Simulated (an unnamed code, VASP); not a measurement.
# Two plane-wave programs on Ca3ZrN3

```xyz
7
Lattice="4.6130 0.0000 0.0000 -2.3065 3.9949 0.0000 0.0000 0.0000 8.5153" Properties=species:S:1:pos:R:3 pbc="T T T"
Ca    0.0000    0.0000    0.0000
Ca    0.0000    0.0000    4.2577
Ca    0.0000    2.6633    4.2577
Zr    0.0000    2.6633    0.0000
N     2.3065    1.3316    4.2577
N     0.0000    0.0000    2.0696
N     0.0000    0.0000    6.4457
```

Alike in both runs: functional PBE; k mesh 3 × 3 × 2; occupations gaussian, width 0.15 eV; no spin polarisation.

The unnamed code relaxed the structure, and its values are those at the end. VASP's run is a single point on that final structure, the one shown.

```csv
,VASP,unnamed code
version,VASP 6.6.1,unnamed code
potentials or method,"VASP PAW PBE potentials, release 64 (Ca_sv, Zr_sv, N)","scalar-relativistic, plane waves, PAW"
plane-wave cutoff (eV),520,420
valence electrons in the cell,57,57
```

The unnamed code gave:

- gap on the k mesh at the Fermi level (eV): none
- pressure (GPa): -0.1
- rms of the force components (eV/Å): 0.000

Q: What did VASP give for the same quantities?

A: gap on the k mesh at the Fermi level (eV): none; pressure (GPa): 0.2; rms of the force components (eV/Å): 0.006.

A gap of «none» marks a metal or a gap that the smearing closes.

The k mesh is coarse, so the values compare programs but aren't converged.

Time and hardware:

- unnamed code: 30 s of wall time on 1 thread of an AMD EPYC 7R43 (Zen 3), started by `dft run input.yaml --threads 1 --pin off --max-ram 2560MiB --backend cpu --events-out ev --progress --plain --runs-dir out`.

Each time is that of a single run on a shared host, so it is rough. The unnamed code's time covers its whole relaxation, of 10 steps. The unnamed code was a development build.
